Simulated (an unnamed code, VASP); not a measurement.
## One calculation of NaTa3O2, two programs

```
Na Ta O
1.0
     5.10011    0.00000    0.00000
    -2.55006    4.41683    0.00000
     0.00000    0.00000    5.61148
Na Ta O
1 3 2
Direct
  0.66667 0.33333 0.50000
  0.33333 0.66667 0.00000
  0.00000 0.00000 0.50000
  0.33333 0.66667 0.50000
  0.00000 0.00000 0.82634
  0.00000 0.00000 0.17366
```

Alike in both runs: functional PBE; k mesh 5 × 5 × 3; occupations gaussian, width 0.2 eV; no spin polarisation.

The unnamed code relaxed the structure, and its values are those at the end. VASP's run is a single point on that final structure, the one shown.

|  | VASP | unnamed code |
| --- | --- | --- |
| version | VASP 6.6.1 | unnamed code |
| potentials or method | VASP PAW PBE potentials, release 64 (Na_pv, Ta_pv, O) | scalar-relativistic, plane waves, PAW |
| plane-wave cutoff (eV) | 600 | 420 |
| valence electrons in the cell | 52 | 60 |

|  | VASP | unnamed code | unnamed code less VASP |
| --- | --- | --- | --- |
| gap on the k mesh at the Fermi level (eV) | none | none | - |
| pressure (GPa) | 0.2 | 0.0 | -0.18 |
| rms of the force components (eV/Å) | 0.102 | 0.026 | -0.0755 |

A gap of «none» marks a metal or a gap that the smearing closes. VASP's potentials hold 52 valence electrons a cell and the unnamed code's 60, so a difference there can come from the potentials and not from the codes.

The k mesh is coarse, so the values compare programs but aren't converged. Spin-orbit coupling is off throughout.

Run times:

|  | unnamed code | VASP |
| --- | --- | --- |
| wall time | 155 s | not given |
| run on | 1 thread | 1 core |
| processor | Intel Xeon at 2.5 GHz (Skylake/Cascade Lake) | Intel Xeon 8259CL |
| launch command | `dft run input.yaml --threads 1 --pin off --max-ram 2560MiB --backend cpu --events-out ev --progress --plain --runs-dir out` | `mpirun -np 1 vasp_std > vasp.out` |

Each run was timed once on a shared host, so it is rough. The unnamed code's time covers its whole relaxation, of 16 steps. The unnamed code was a development build. These times show the scale of the cost.
